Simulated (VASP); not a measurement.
Crystal: Re.

```xyz
1
Lattice="-1.5432 1.5432 1.5432 1.5432 -1.5432 1.5432 1.5432 1.5432 -1.5432" Properties=species:S:1:pos:R:3 pbc="T T T"
Re    0.0000    0.0000    0.0000
```

This isn't the form of Re at room conditions, which is hcp.

| Property | Result |
| --- | --- |
| Program | VASP 6.6.1 |
| Task | relaxation of cell and atoms |
| Functional | LDA |
| Potentials or basis | VASP PAW LDA potentials, release 64 (Re) |
| Cutoff | 600 eV |
| k mesh | 18 × 18 × 18 |
| Occupations | gaussian, width 0.1 eV |
| Spin | no spin polarisation |

At the start: pressure -4.9 GPa; volume 14.70 Å³/atom.

**Question.** How do energy, volume and symmetry change on relaxing?

**Answer.** Over 7 steps the energy falls by 2.8 meV/atom and the volume is 14.52 Å³/atom (-1.2 %); space group Im-3m (No. 229, to 0.1 Å) before and after.

Step by step:
```csv
step,energy change (eV),largest force (eV/Å),pressure (GPa),volume (Å³)
1,0.0000,0.0000,-4.87,14.70
2,0.0503,0.0000,23.89,13.77
3,-0.0028,0.0000,-0.11,14.52
4,-0.0028,0.0000,-0.03,14.52
5,-0.0028,0.0000,0.06,14.51
6,-0.0028,0.0000,-0.17,14.52
7,-0.0028,0.0000,0.00,14.52
```

Final structure:
```
Re
1.0
    -1.53678    1.53678    1.53678
     1.53678   -1.53678    1.53678
     1.53678    1.53678   -1.53678
Re
1
Direct
  0.00000 0.00000 0.00000
```

Cost: the LDA cell relaxation behind this needed 62 s of wall time on one MPI rank of Intel Xeon 8481C. Command: `mpirun -np 1 vasp_std > vasp.out`. The host was shared with other jobs, which can slow a run.
